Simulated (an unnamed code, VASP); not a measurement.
**One calculation of Mg3TiCu4, two programs**

```
Mg Ti Cu
1.0
     0.00049    0.00072    3.15358
     6.27657    0.00015   -0.00079
     0.00015    6.27674   -0.00113
Mg Ti Cu
3 1 4
Cartesian
  0.0000 0.0003 1.5769
  3.1390 0.0005 1.5764
  6.2771 3.1390 1.5754
  3.1382 3.1387 1.5758
  4.6120 4.6117 -0.0015
  1.6643 1.6640 -0.0005
  1.6648 4.6129 -0.0011
  4.6123 1.6652 -0.0009
```

Change from the starting cell: cell x1, atoms moved at random (sigma 0.15 Å) and cell strained at random (1.5 %), then relaxed without symmetry.

Alike in both runs: functional PBE; k mesh 8 × 4 × 4; occupations gaussian, width 0.2 eV; no spin polarisation.

The unnamed code relaxed the structure, and its values are those at the end. VASP's run is a single point on that final structure, the one shown.

|  | VASP | unnamed code |
| --- | --- | --- |
| version | VASP 6.6.1 | unnamed code |
| potentials or method | VASP PAW PBE potentials, release 64 (Mg, Ti_sv, Cu) | scalar-relativistic, plane waves, PAW |
| plane-wave cutoff (eV) | 520 | 420 |
| valence electrons in the cell | 62 | 118 |

|  | VASP | unnamed code | unnamed code less VASP |
| --- | --- | --- | --- |
| gap on the k mesh at the Fermi level (eV) | none | none | - |
| pressure (GPa) | 0.0 | 0.0 | +0.04 |
| rms of the force components (eV/Å) | 0.010 | 0.001 | -0.0082 |

A gap of «none» marks a metal or a gap that the smearing closes. With one functional, cell and mesh, what is left measures potentials, basis and numerics. VASP's potentials hold 62 valence electrons a cell and the unnamed code's 118, so a difference there can come from the potentials and not from the codes.

Time and hardware:

- unnamed code: 8.1 min of wall time on 1 thread of an Arm Neoverse V1, started by `dft run input.yaml --threads 1 --pin off --max-ram 2560MiB --backend cpu --events-out ev --progress --plain --runs-dir out`.

Each run was timed once on a host shared with other jobs, which can slow it. The unnamed code's time covers its whole relaxation, of 6 steps. The unnamed code was a development build.
